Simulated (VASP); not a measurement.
## Si3Ge: single point with PBE

Si3Ge:

```
CELL_PARAMETERS angstrom
-1.91427 1.91427 4.27604
1.91427 -1.91427 4.27604
1.91427 1.91427 -4.27604
ATOMIC_POSITIONS crystal
Si 0.50000 0.50000 0.00000
Si 0.25000 0.75000 0.50000
Si 0.75000 0.25000 0.50000
Ge 0.00000 0.00000 0.00000
```

* Program: VASP 6.6.1
* Task: single point
* Functional: PBE
* Potentials or basis: VASP PAW PBE potentials, release 64 (Si, Ge_d)
* Cutoff: 520 eV
* k mesh: 6 × 6 × 6
* Occupations: gaussian, width 0.1 eV
* Spin: no spin polarisation
* Dipole correction: no
* Further INCAR settings: ALGO = Normal; EDIFF = 1e-06; NBANDS = 21

```yaml
Pressure: 1.9 GPa
Band_gap_on_the_k_mesh: zero (bands 13 and 14 overlap by 4.44 eV)
```

Stress tensor (GPa, compression positive):
```
-1.05  0.00  0.00
 0.00 -1.05  0.00
 0.00  0.00  7.79
```

Levels at points of the mesh, in eV from the Fermi level:
```tsv
k point	band 11	band 12	band 13	band 14	band 15	band 16
(0.00, 0.00, 0.00)	-2.62	-2.49	-2.49	-2.48	-0.63	-0.36
(0.50, 0.00, 0.00)	-1.49	-1.03	-0.82	0.96	1.21	2.02
(0.50, 0.50, 0.00)	-6.41	-1.38	-1.27	-1.04	-0.84	6.42
(0.50, 0.50, 0.50)	-3.50	1.96	1.96	2.91	3.08	3.31
```

Run time: 49 s on 1 thread of Oxide Virtual Turin-like Processor, with other jobs on the host, peak memory 0.21 GiB.

Caveat: the stress differs along the axes, from -1 to 8 GPa.
